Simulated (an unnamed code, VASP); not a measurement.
## Two plane-wave programs on Hg

```
Hg
1.0
     1.72900    0.99824    2.22800
    -1.72900    0.99824    2.22800
     0.00000   -1.99648    2.22800
Hg
1
Cartesian
  1.7290 0.9982 2.2280
```

Alike in both runs: task relaxation of cell and atoms; functional r2SCAN; k mesh 11 × 11 × 11; occupations fermi-dirac, width 0.1 eV; no spin polarisation.

```csv
,VASP,unnamed code
version,VASP 6.6.1,unnamed code
potentials or method,"VASP PAW PBE potentials, release 64 (Hg_sv_GW)","plane waves (500 eV) with PAW, scalar-relativistic"
plane-wave cutoff (eV),600,500
valence electrons in the cell,20,20
```

VASP gave:

* relaxed volume (Å³/atom): 25.70
* relaxed length of the cell vector where the two differ most in proportion (Å): 3.062

**Question.** Which values does the unnamed code return?

**Answer.** Relaxed volume (Å³/atom): 26.32; relaxed length of the cell vector where the two differ most in proportion (Å): 3.057.

VASP's potentials were made for PBE, not for r2SCAN.

Spin-orbit coupling is off throughout.
